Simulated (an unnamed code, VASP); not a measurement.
Si: VASP beside the unnamed code

```
CELL_PARAMETERS angstrom
4.09329 0.00000 0.00000
-2.04664 3.54490 0.00000
0.00000 0.00000 2.63697
ATOMIC_POSITIONS crystal
Si 0.33333 0.66667 0.50000
Si 0.66667 0.33333 0.50000
```

Alike in both runs: task single point; functional HSE06; k mesh 4 × 4 × 5; occupations fermi-dirac, width 0.05 eV; no spin polarisation.

|  | VASP | unnamed code |
| --- | --- | --- |
| version | VASP 6.6.1 | unnamed code |
| potentials or method | VASP PAW PBE potentials, release 64 (Si) | unnamed-code PAW |
| plane-wave cutoff (eV) | 520 | 420 |
| valence electrons in the cell | 8 | 8 |

VASP gave:

| Item | Value |
| --- | --- |
| gap on the k mesh at the Fermi level (eV) | none |
| pressure (GPa) | -1.0 |
| traceless stress, the component that is largest in VASP (GPa) | -8.75 |

Q: Estimate the unnamed code's values.

A: gap on the k mesh at the Fermi level (eV): none; pressure (GPa): -0.7; traceless stress, the component that is largest in VASP (GPa): -8.84.

A gap of «none» marks a metal or a gap that the smearing closes. With one functional, cell and mesh, what is left measures potentials, basis and numerics.

The k mesh is coarse, so the values compare programs but aren't converged.

Cost of the runs:

|  | VASP | unnamed code |
| --- | --- | --- |
| wall time | not given | 5.2 s |
| run on | 1 core | 2 threads |
| processor | Intel Xeon Platinum 8259CL (Skylake/Cascade Lake) | Intel Xeon at 2.7 GHz |
| launch command | `mpirun -np 1 vasp_std > vasp.out` | `dft run input.yaml --threads 2 --pin off --max-ram 5632MiB --backend cpu --events-out ev --progress --plain --runs-dir out` |

Each run was timed once on a shared host, so it is rough. A run may also have computed things that aren't shown. The unnamed code was a development build.
